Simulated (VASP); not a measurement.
**Ta6N7 (a cell with a defect): single point with PBE**

Ta6N7 (a cell with a defect):

```
Ta N
1.0
    -2.63178    4.55838    0.00000
    -2.63178   -4.55838    0.00000
     0.00000    0.00000    5.84360
Ta N
6 7
Direct
  0.00222 0.00000 0.99228
  0.00223 0.00001 0.50773
  0.33789 0.66684 0.25000
  0.33111 0.67213 0.75000
  0.67106 0.33316 0.25000
  0.65898 0.32786 0.75000
  0.39553 0.40749 0.99084
  0.39554 0.40750 0.50916
  0.98804 0.59251 0.99084
  0.98804 0.59251 0.50915
  0.61887 0.00000 0.99271
  0.61887 0.99999 0.50730
  0.25347 0.00001 0.25000
```

```json
{"Program": "VASP 6.6.1", "Task": "single point", "Functional": "PBE", "Potentials or basis": "VASP PAW PBE potentials, release 64 (Ta_pv, N)", "Cutoff": "520 eV", "k mesh": "5 × 5 × 4, shifted", "Occupations": "gaussian, width 0.1 eV", "Spin": "no spin polarisation"}
```

The pressure is 12.1 GPa. The largest force is 0.061 eV/Å and the band gap on the k mesh is zero (an odd number of electrons rules out a gap without spin polarisation).

Forces on the atoms (eV/Å):
```
Ta   0.006 -0.010 -0.059
Ta   0.007 -0.010  0.059
Ta   0.018  0.058  0.001
Ta  -0.004 -0.009 -0.001
Ta  -0.059  0.012  0.000
Ta   0.009 -0.001  0.000
N    0.003  0.003  0.003
N    0.004  0.004 -0.003
N   -0.004 -0.001  0.003
N   -0.005 -0.001 -0.003
N    0.013 -0.023  0.008
N    0.013 -0.023 -0.008
N    0.001  0.000  0.000
```

Stress tensor (GPa, compression positive):
```
10.16  0.27  0.00
 0.27  9.83  0.00
 0.00  0.00 16.43
```

Levels at points of the mesh, in eV from the Fermi level:
```tsv
k point	band 46	band 47	band 48	band 49	band 50	band 51	band 52	band 53	band 54	band 55
(0.00, 0.00, 0.12)	-2.90	-2.01	-1.14	-0.74	-0.08	0.13	1.39	1.65	2.29	2.33
```

It took 5.8 min on 1 thread of Intel(R) Xeon(R) 6975P-C (Granite Rapids) (shared host), peak memory 0.45 GiB.

Caveat: spin-orbit coupling is left out, which moves the levels of the heavy elements; an odd number of electrons without spin polarisation forces a metal; a magnetic or distorted state may lie lower.
